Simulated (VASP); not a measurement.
PW12C12: single point with PBE

System: PW12C12, a slab with vacuum.

```xyz
25
Lattice="5.7920 0.0000 0.0000 -2.8960 5.0160 0.0000 0.0000 0.0000 20.0972" Properties=species:S:1:pos:R:3 pbc="T T T"
W     0.0000    0.0000    1.0000
W    -0.0021    0.0012    3.8625
W    -0.0023    0.0013    6.7937
W    -1.4480    2.5080    1.0000
W    -1.4480    2.5055    3.8625
W    -1.4480    2.5054    6.7937
W     2.8960    0.0000    1.0000
W     2.8981    0.0012    3.8625
W     2.8983    0.0013    6.7937
W     1.4480    2.5080    1.0000
W     1.4480    2.5080    3.8263
W     1.4480    2.5080    6.6064
C     1.4480    0.8360    2.4195
C     1.4480    0.8201    5.2233
C     1.4480    0.9541    7.9948
C     0.0000    3.3440    2.4195
C    -0.0138    3.3520    5.2233
C     0.1023    3.2850    7.9948
C     4.3440    0.8360    2.4195
C     4.3440    0.8360    5.2833
C     4.3440    0.8360    7.9296
C     2.8960    3.3440    2.4195
C     2.9098    3.3520    5.2233
C     2.7937    3.2850    7.9948
P     1.4480    2.5080    8.9948
```

| Item | Value |
| --- | --- |
| Program | VASP 6.6.1 |
| Task | single point |
| Functional | PBE |
| Potentials or basis | VASP PAW PBE potentials, release 64 (W_sv, C, P) |
| Cutoff | 520 eV |
| k mesh | 3 × 3 × 1 |
| Occupations | gaussian, width 0.1 eV |
| Spin | no spin polarisation |

The largest force is 0.931 eV/Å. The band gap on the k mesh is zero (an odd number of electrons rules out a gap without spin polarisation).

Forces on the atoms (eV/Å):
```
W    0.008 -0.005  0.921
W   -0.010  0.006 -0.002
W    0.013 -0.007  0.007
W    0.000  0.009  0.921
W    0.000 -0.011 -0.002
W    0.000  0.014  0.007
W   -0.008 -0.005  0.921
W    0.010  0.006 -0.002
W   -0.013 -0.007  0.007
W    0.000  0.000  0.656
W    0.000  0.000 -0.005
W    0.000  0.000  0.017
C    0.000 -0.160 -0.914
C    0.000 -0.005 -0.004
C    0.000 -0.001  0.065
C   -0.139  0.080 -0.914
C   -0.004  0.003 -0.004
C   -0.001  0.000  0.065
C    0.000  0.000 -0.931
C    0.000  0.000 -0.005
C    0.000  0.000  0.073
C    0.139  0.080 -0.914
C    0.004  0.003 -0.004
C    0.001  0.000  0.065
P    0.000  0.000 -0.024
```

Levels at points of the mesh, in eV from the Fermi level:
| k point | band 108 | band 109 | band 110 | band 111 | band 112 | band 113 | band 114 | band 115 |
| --- | --- | --- | --- | --- | --- | --- | --- | --- |
| (0.00, 0.00, 0.00) | 0.03 | 0.37 | 0.65 | 0.69 | 0.69 | 1.10 | 1.10 | 1.10 |

It took 27 min on 1 thread of Oxide Virtual Turin-like Processor (shared host), peak memory 0.74 GiB.

Caveat: the k points lie up to 0.42 Å⁻¹ apart, too coarse for converged energies and pressures of a metal; there is no dipole correction, which matters where the two faces differ; spin-orbit coupling is left out, which moves the levels of the heavy elements; an odd number of electrons without spin polarisation forces a metal; a magnetic or distorted state may lie lower.
